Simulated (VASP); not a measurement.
Input of a VASP 6.6.1 run:

Contents of INCAR:

```
  PREC = Accurate
  ENCUT = 600
  EDIFF = 1E-6
  ISMEAR = 0
  SIGMA = 0.01
  LREAL = False
  LASPH = True
  NELM = 120
  ALGO = Normal
  ISIF = 2
  LWAVE = False
  LCHARG = True
  GGA = PE
  LELF = True
  LVHAR = True
  NBANDS = 52
  GGA_COMPAT = False
```

KPOINTS

```
regular mesh
0
Gamma
  4 4 4
```

File POSCAR:

```
NaZrNbSnO6
1.0
    5.8119520000      0.0000000000      0.0000000000
    2.9059760000      5.0332980776      0.0000000000
    2.9059760000      1.6777660259      4.7454389365
Na Zr Nb Sn O
1 1 1 1 6
Direct
    0.7500000000      0.7500000000      0.7500000000
    0.5000000000      0.5000000000      0.5000000000
    0.0000000000      0.0000000000      0.0000000000
    0.2500000000      0.2500000000      0.2500000000
    0.7557170000      0.2442830000      0.2442830000
    0.2442830000      0.7557170000      0.7557170000
    0.7557170000      0.7557170000      0.2442830000
    0.2442830000      0.2442830000      0.7557170000
    0.2442830000      0.7557170000      0.2442830000
    0.7557170000      0.2442830000      0.7557170000
```

Potentials or basis: VASP PAW PBE potentials, release 64 (Na_pv, Zr_sv, Nb_sv, Sn_d, O).

Command:

```bash
$ cat potpaw_PBE.64/Na_pv/POTCAR potpaw_PBE.64/Zr_sv/POTCAR potpaw_PBE.64/Nb_sv/POTCAR potpaw_PBE.64/Sn_d/POTCAR potpaw_PBE.64/O/POTCAR > POTCAR
$ mpirun -np 1 vasp_std > vasp.out
```

Q: Estimate the band gap on the k mesh.

A: 2.40 eV.

Q: What does it give for the largest force?

A: 0.205 eV/Å.

Q: What does it give for the pressure?

A: -3.6 GPa.

Forces in eV/Å, atoms in the order of the input:
```
Na   0.000  0.000  0.000
Zr   0.000  0.000  0.000
Nb   0.000  0.000  0.000
Sn   0.000  0.000  0.000
O    0.000 -0.168 -0.119
O    0.000  0.168  0.119
O    0.145  0.084 -0.119
O   -0.145 -0.084  0.119
O   -0.145  0.084 -0.119
O    0.145 -0.084  0.119
```

Caveat: the cell stands under tension; spin-orbit coupling is left out, which moves the levels of the heavy elements. A k mesh can miss the band edges.

The PBE single point behind this (10 atoms in its input) took 1.8 min of wall time on one MPI rank of Intel Xeon 8481C. The host was shared with other jobs.
